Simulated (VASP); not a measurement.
# Ge (Cmcm) in VASP: notebook

Ge is run at these levels: PBEsol; tasks: single point.

All numbers are computed with VASP 6.6.1; they aren't measurements. Logs are shortened: lines on timing, memory, paths and dates and some standing lists are left out, and cuts for length are marked.

## (1) The cell of the first run

Symmetry: Cmcm, No. 63, orthorhombic system. The conventional cell has a = 3.997 Å, b = 6.958 Å, c = 6.596 Å, α = 90.00°, β = 90.00°, γ = 90.00°. Within 3.2 Å of Ge (site symmetry m) lie 4 Ge at 2.46 to 2.47 Å.

This isn't the form of Ge at room conditions, which is diamond.

## (2) Single point, PBEsol (strain +0.0050 x Voigt [0, 1, 0, 0, 0, 0])

INCAR

```
SYSTEM = Ge
PREC = Accurate
ENCUT = 520
EDIFF = 1E-6
ISMEAR = 0
SIGMA = 0.15
LREAL = .False.
LASPH = .True.
NELM = 60
ALGO = Normal
ISIF = 2
LWAVE = .False.
LCHARG = .False.
GGA = PS
NBANDS = 36
```

KPOINTS

```
regular mesh
0
Gamma
  12 12 8
  0 0 0
```

POSCAR

```
Ge
1.0
    3.9969678618      0.0000000000      0.0000000000
   -1.9984839309      3.4787830849      0.0000000000
    0.0000000000      0.0000000000      6.5963651449
Ge
4
Direct
    0.6666666667      0.3333333333      0.0629118567
    0.3333333333      0.6666666667      0.5629118567
    0.6666666667      0.3333333333      0.4370881433
    0.3333333333      0.6666666667      0.9370881433
```

Potentials or basis: VASP PAW PBE potentials, release 64 (Ge_d).

On the command line:

```sh
$ cat potpaw_PBE.64/Ge_d/POTCAR > POTCAR
$ mpirun -np 1 vasp_std > vasp.out
```

OUTCAR:

```text
SYSTEM = Ge
   PREC = Accurate
   ENCUT = 520
   EDIFF = 1E-6
   ISMEAR = 0
   LREAL = .False.
   LASPH = .True.
   NELM = 60
   ISIF = 2
   GGA = PS

 ion  position               nearest neighbor table
   1  0.667  0.333  0.063-   4 2.46   4 2.46   4 2.46   3 2.47
   2  0.333  0.667  0.563-   3 2.46   3 2.46   3 2.46   4 2.47
   3  0.667  0.333  0.437-   2 2.46   2 2.46   2 2.46   1 2.47
   4  0.333  0.667  0.937-   1 2.46   1 2.46   1 2.46   2 2.47

  LATTYP: Found a base centered orthorhombic cell.
 ALAT       =     3.9969678618
 B/A-ratio  =     1.7407110616
 C/A-ratio  =     1.6503423027

  Lattice vectors:

 A1 = (   1.9984839309,  -3.4787830849,   0.0000000000)
 A2 = (   1.9984839309,   3.4787830849,   0.0000000000)
 A3 = (   0.0000000000,   0.0000000000,   6.5963651449)

Analysis of symmetry for initial positions (statically):
=====================================================================
 Subroutine PRICEL returns:
 Original cell was already a primitive cell.

 Routine SETGRP: Setting up the symmetry group for a
 base centered orthorhombic supercell.

 Subroutine GETGRP returns: Found  8 space group operations
 (whereof  4 operations were pure point group operations)
 out of a pool of  8 trial point group operations.

The static configuration has the point symmetry C_2h.
 The point group associated with its full space group is D_2h.

Analysis of symmetry for dynamics (positions and initial velocities):
=====================================================================
 Subroutine PRICEL returns:
 Original cell was already a primitive cell.

 Routine SETGRP: Setting up the symmetry group for a
 base centered orthorhombic supercell.

 Subroutine GETGRP returns: Found  8 space group operations
 (whereof  4 operations were pure point group operations)
 out of a pool of  8 trial point group operations.

The dynamic configuration has the point symmetry C_2h.
 The point group associated with its full space group is D_2h.

 Subroutine INISYM returns: Found  8 space group operations
 (whereof  4 operations are pure point group operations),
 and found     1 'primitive' translations

----------------------------------------------------------------------------------------

                                     Primitive cell

  volume of cell :      91.7197

  direct lattice vectors                    reciprocal lattice vectors
     3.996967862  0.000000000  0.000000000     0.250189652  0.143728421  0.000000000
    -1.998483931  3.478783085  0.000000000     0.000000000  0.287456842  0.000000000
     0.000000000  0.000000000  6.596365145     0.000000000  0.000000000  0.151598642

  length of vectors
     3.996967862  4.011965824  6.596365145     0.288535476  0.287456842  0.151598642

  position of ions in fractional coordinates (direct lattice)
     0.666666667  0.333333333  0.062911857
     0.333333333  0.666666667  0.562911857
     0.666666667  0.333333333  0.437088143
     0.333333333  0.666666667  0.937088143

  ion indices of the primitive-cell ions
   primitive index   ion index
                 1           1
                 2           2
                 3           3
                 4           4

----------------------------------------------------------------------------------------

 KPOINTS: regular mesh

Automatic generation of k-mesh.
 Grid dimensions read from file:
 generate k-points for:   12   12    8

 Generating k-lattice:

  Cartesian coordinates                     Fractional coordinates (reciprocal lattice)
     0.020849138  0.011977368  0.000000000     0.083333333 -0.000000000  0.000000000
     0.000000000  0.023954737  0.000000000     0.000000000  0.083333333  0.000000000
     0.000000000  0.000000000  0.018949830     0.000000000  0.000000000  0.125000000

  Length of vectors
     0.024044623  0.023954737  0.018949830

  Shift w.r.t. Gamma in fractional coordinates (k-lattice)
     0.000000000  0.000000000  0.000000000

 Subroutine IBZKPT returns following result:
 ===========================================

 Found    215 irreducible k-points:

 Following reciprocal coordinates:
            Coordinates               Weight
  0.000000  0.000000  0.000000      1.000000
  0.083333  0.000000  0.000000      4.000000
  0.166667  0.000000  0.000000      4.000000
  0.250000  0.000000  0.000000      4.000000
  0.333333  0.000000  0.000000      4.000000
  0.416667  0.000000  0.000000      4.000000
[... 16 lines left out ...]
  0.333333  0.166667  0.000000      4.000000
  0.416667  0.166667  0.000000      4.000000
 [... further k-points ...]
   k-points           NKPTS =    215   k-points in BZ     NKDIM =    215   number of bands    NBANDS=     36
   number of dos      NEDOS =    301   number of ions     NIONS =      4
   total plane-waves  NPLWV =  45000
   dimension x,y,z NGX =    30 NGY =   30 NGZ =   50
   dimension x,y,z NGXF=    60 NGYF=   60 NGZF=  100
   ions per type =               4
   NGX,Y,Z   is equivalent  to a cutoff of  12.48, 12.43, 12.60 a.u.
   NGXF,Y,Z  is equivalent  to a cutoff of  24.96, 24.86, 25.20 a.u.
 SYSTEM =  Ge
   PREC   = accura    normal or accurate (medium, high low for compatibility)
   ISTART =      0    job   : 0-new  1-cont  2-samecut
   ICHARG =      2    charge: 1-file 2-atom 10-const
   ISPIN  =      1    spin polarized calculation?
   LNONCOLLINEAR =      F non collinear calculations
   LSORBIT =      F    spin-orbit coupling
   LASPH  =      T    aspherical Exc in radial PAW
   ENCUT  =  520.0 eV  38.22 Ry    6.18 a.u.   7.43  7.46 12.26*2*pi/ulx,y,z
   NELM   =     60;   NELMIN=  2; NELMDL= -5     # of ELM steps
   EDIFF  = 0.1E-05   stopping-criterion for ELM
   LREAL  =      F    real-space projection
   EDIFFG = 0.1E-04   stopping-criterion for IOM
   NSW    =      0    number of steps for IOM
   IBRION =     -1    ionic relax: 0-MD 1-quasi-New 2-CG
   NFREE  =      0    steps in history (QN), initial steepest desc. (CG)
   ISIF   =      2    stress and relaxation
   ISYM   =      2    0-nonsym 1-usesym 2-fastsym
   POTIM  = 0.5000    time-step for ionic-motion
   TEBEG  =    0.0;   TEEND  =   0.0 temperature during run
   PSTRESS=    0.0 pullay stress
   NELECT =      56.0000    total number of electrons
   NUPDOWN=      -1.0000    fix difference up-down
   EMIN   =  10.00;   EMAX   =-10.00  energy-range for DOS
   EFERMI =   0.00;   METHOD = LEGACY
   ISMEAR =     0;   SIGMA  =   0.15  broadening in eV -4-tet -1-fermi 0-gaus
   EFERMI_NEDOS =   21; number of points for ismear=-14 and -15
   IALGO  =     38    algorithm
   IMIX   =      4    mixing-type and parameters
     AMIX     =   0.40;   BMIX     =  1.00
     AMIX_MAG =   1.60;   BMIX_MAG =  1.00
  volume/ion in A,a.u.               =      22.93       154.74
  Fermi-wavevector in a.u.,A,eV,Ry     =   1.388833  2.624513 26.243684  1.928856
  Thomas-Fermi vector in A             =   2.512921
   LORBIT       =      0    0 simple, 1 ext, 2 COOP (PROOUT), +10 PAW based schemes
   GGA     = PS    functional components
   LHFCALC =     F    Hartree Fock is set to
   AEXX    =    0.0000 exact exchange contribution
   IVDW    =     0    specifies the selected vdW correction
   LEPSILON=     F    determine dielectric tensor
   LRPA    =     F    only Hartree local field effects (RPA)
 non-spin polarized calculation
 Gauss-broadening in eV      SIGMA  =   0.15
  energy-cutoff  :      520.00
  volume of cell :       91.72
 maximum number of plane-waves:      2523
 NGX is ok and might be reduce to    30
   NGX = 15   NGY = 15   NGZ = 25

 number of electron      56.0000046 magnetization

 Free energy of the ion-electron system (eV)
  ---------------------------------------------------
  ext. energy  EPLUGINS =         0.00000000
  ---------------------------------------------------
  free energy    TOTEN  =       -19.68399881 eV

  energy without entropy =      -19.68246959  energy(sigma->0) =      -19.68323420

 E-fermi :   4.8226     XC(G=0): -10.0629

 val. band max:        4.8187822919   @ k =   0.0000   0.0000   0.2500
 cond. band min:       4.9016695231   @ k =   0.0000   0.0000   0.0000
 fundamental gap:      0.0828872311
 Fermi energy:         4.8226206067

 k-point     1 :       0.0000    0.0000    0.0000
  band No.  band energies     occupation
      1     -20.0474      2.00000
      2     -20.0441      2.00000
      3     -20.0103      2.00000
      4     -20.0092      2.00000
      5     -20.0053      2.00000
      6     -19.9968      2.00000
[... 28 lines left out ...]
     35       9.3456      0.00000
     36      10.7185      0.00000

 k-point     2 :       0.0833    0.0000    0.0000
  band No.  band energies     occupation
      1     -20.0517      2.00000
      2     -20.0460      2.00000
      3     -20.0147      2.00000
      4     -20.0102      2.00000
      5     -20.0069      2.00000
      6     -19.9907      2.00000
[... 28 lines left out ...]
     35       9.6171      0.00000
     36      11.1572      0.00000

 k-point     3 :       0.1667    0.0000    0.0000
  band No.  band energies     occupation
      1     -20.0596      2.00000
      2     -20.0494      2.00000
      3     -20.0232      2.00000
      4     -20.0148      2.00000
      5     -20.0070      2.00000
      6     -19.9813      2.00000
[... 28 lines left out ...]
     35      10.4238      0.00000
     36      10.5061      0.00000

 k-point     4 :       0.2500    0.0000    0.0000
  band No.  band energies     occupation
      1     -20.0650      2.00000
      2     -20.0521      2.00000
      3     -20.0322      2.00000
      4     -20.0204      2.00000
      5     -20.0034      2.00000
      6     -19.9740      2.00000
[... 28 lines left out ...]
     35      11.1129      0.00000
     36      11.5213      0.00000

 k-point     5 :       0.3333    0.0000    0.0000
  band No.  band energies     occupation
      1     -20.0663      2.00000
      2     -20.0536      2.00000
      3     -20.0408      2.00000
      4     -20.0246      2.00000
      5     -19.9965      2.00000
      6     -19.9691      2.00000
[... 655 lines left out ...]
 k-point    22 :       0.2500    0.1667    0.0000
  band No.  band energies     occupation
      1     -20.0659      2.00000
      2     -20.0618      2.00000
      3     -20.0422      2.00000
      4     -20.0366      2.00000
      5     -19.9796      2.00000
      6     -19.9598      2.00000
[... 28 lines left out ...]
     35      10.6094      0.00000
     36      11.9361      0.00000

 k-point    23 :       0.3333    0.1667    0.0000
  band No.  band energies     occupation
      1     -20.0658      2.00000
      2     -20.0614      2.00000
      3     -20.0500      2.00000
      4     -20.0407      2.00000
      5     -19.9663      2.00000
      6     -19.9473      2.00000
[... 28 lines left out ...]
     35      11.4001      0.00000
     36      12.2824      0.00000

 k-point    24 :       0.4167    0.1667    0.0000
  band No.  band energies     occupation
      1     -20.0646      2.00000
      2     -20.0606      2.00000
      3     -20.0545      2.00000
      4     -20.0418      2.00000
      5     -19.9595      2.00000
      6     -19.9376      2.00000
[... 28 lines left out ...]
     35      12.1317      0.00000
     36      12.5870      0.00000

 [... further k-points ...]
[... 5 lines left out ...]
  --------------------------------------------------------------------------------------
  -------------------------------------------------------------------------------------
  Total       -0.1406085     -0.5248957     -0.1019628      0.0000000     -0.0000000      0.0000000
  in kB       -2.4561765     -9.1689767     -1.7811053      0.0000000     -0.0000000      0.0000000
  external PRESSURE =      -4.4687528 kB  Pullay stress =       0.0000000 kB

 VOLUME and BASIS-vectors are now :
 -----------------------------------------------------------------------------
  energy-cutoff  :      520.00
  volume of cell :       91.72
      direct lattice vectors                 reciprocal lattice vectors
     3.996967862  0.000000000  0.000000000     0.250189652  0.143728421  0.000000000
    -1.998483931  3.478783085  0.000000000     0.000000000  0.287456842  0.000000000
     0.000000000  0.000000000  6.596365145     0.000000000  0.000000000  0.151598642

 POSITION                                       TOTAL-FORCE (eV/Angst)
 -----------------------------------------------------------------------------------
      1.99848      1.15959      0.41499         0.000000     -0.034962     -0.029152
     -0.00000      2.31919      3.71317        -0.000000      0.034962     -0.029152
      1.99848      1.15959      2.88319         0.000000     -0.034962      0.029152
     -0.00000      2.31919      6.18138        -0.000000      0.034962      0.029152
 -----------------------------------------------------------------------------------
    total drift:                               -0.000000      0.000000     -0.000000

  FREE ENERGIE OF THE ION-ELECTRON SYSTEM (eV)
  ---------------------------------------------------
  free  energy   TOTEN  =       -19.6839988078 eV

  energy  without entropy=      -19.6824695903  energy(sigma->0) =      -19.68323420
```

Wall time 4.1 min (1 thread of Intel Xeon 6975P-C (Granite Rapids), shared host); peak memory 0.57 GiB.

What came out:

```yaml
Free_energy: -19.6840 eV
Pressure: -0.4 GPa
Largest_force: 0.046 eV/Å
```

Forces on the atoms (eV/Å):
```
Ge   0.000 -0.035 -0.029
Ge   0.000  0.035 -0.029
Ge   0.000 -0.035  0.029
Ge   0.000  0.035  0.029
```

Levels at points of the mesh, in eV from the Fermi level:
```
           k point  band 26  band 27  band 28  band 29  band 30  band 31
(0.00, 0.00, 0.00)    -0.21    -0.19    -0.11     0.08     0.10     2.17
(0.50, 0.00, 0.00)    -3.12    -2.86    -1.48     0.41     1.55     3.46
(0.00, 0.50, 0.00)    -3.07    -2.86    -1.44     0.45     1.60     3.47
(0.00, 0.00, 0.50)    -0.91    -0.89    -0.89     0.58     0.58     3.28
(0.50, 0.00, 0.50)    -2.57    -2.46    -2.46     0.42     0.42     2.03
(0.00, 0.50, 0.50)    -2.58    -2.42    -2.42     0.46     0.46     2.04
```

Caveat: the cell differs from its parent crystal (strain +0.0050 x Voigt [0, 1, 0, 0, 0, 0]); the PAW data sets were made with another functional, which shifts forces and pressure a little.

## (3) Single point, PBEsol (strain +0.0100 x Voigt [0, 1, 0, 0, 0, 0])

INCAR

```
SYSTEM = Ge
  PREC = Accurate
  ENCUT = 520
  EDIFF = 1E-7
  ISMEAR = 0
  SIGMA = 0.15
  LREAL = .False.
  LASPH = .True.
  NELM = 100
  ALGO = Normal
  ISIF = 2
  LWAVE = .False.
  LCHARG = .False.
  GGA = PS
  NBANDS = 36
```

KPOINTS is that of step 2.

POSCAR: that of step 2 with these lines changed.

```diff
@@ -3,3 +3,3 @@
     3.9969678618      0.0000000000      0.0000000000
-   -1.9984839309      3.4787830849      0.0000000000
+   -1.9984839309      3.4960904635      0.0000000000
     0.0000000000      0.0000000000      6.5963651449
```

Potentials or basis: VASP PAW PBE potentials, release 64 (Ge_d).

On the command line:

```sh
$ cat potpaw_PBE.64/Ge_d/POTCAR > POTCAR
$ mpirun -np 1 vasp_std > vasp.out
```

It took 4.2 min on 1 thread of Intel Xeon 6975P-C (Granite Rapids), shared host; peak memory 0.57 GiB.

Results (log left out):

```yaml
Free_energy: -19.6806 eV
Pressure: -0.7 GPa
Largest_force: 0.085 eV/Å
Band_gap_on_the_k_mesh: zero (filled and empty bands overlap)
```

Forces on the atoms (eV/Å):
```
Ge   0.000 -0.067 -0.052
Ge   0.000  0.067 -0.052
Ge   0.000 -0.067  0.052
Ge   0.000  0.067  0.052
```

Stress tensor (GPa, compression positive):
```
-0.33  0.00  0.00
 0.00 -1.65  0.00
 0.00  0.00 -0.18
```

Levels at points of the mesh, in eV from the Fermi level:
```
           k point  band 26  band 27  band 28  band 29  band 30  band 31
(0.00, 0.00, 0.00)    -0.24    -0.18    -0.14     0.08     0.11     2.14
(0.50, 0.00, 0.00)    -3.12    -2.84    -1.47     0.39     1.53     3.47
(0.00, 0.50, 0.00)    -3.03    -2.84    -1.40     0.49     1.64     3.48
(0.00, 0.00, 0.50)    -0.91    -0.87    -0.87     0.55     0.55     3.25
(0.50, 0.00, 0.50)    -2.55    -2.45    -2.45     0.42     0.42     2.04
(0.00, 0.50, 0.50)    -2.56    -2.37    -2.37     0.48     0.48     2.06
```

Caveat: the cell differs from its parent crystal (strain +0.0100 x Voigt [0, 1, 0, 0, 0, 0]); semilocal functionals underestimate gaps, so a narrow gap can read as zero; the PAW data sets were made with another functional, which shifts forces and pressure a little.
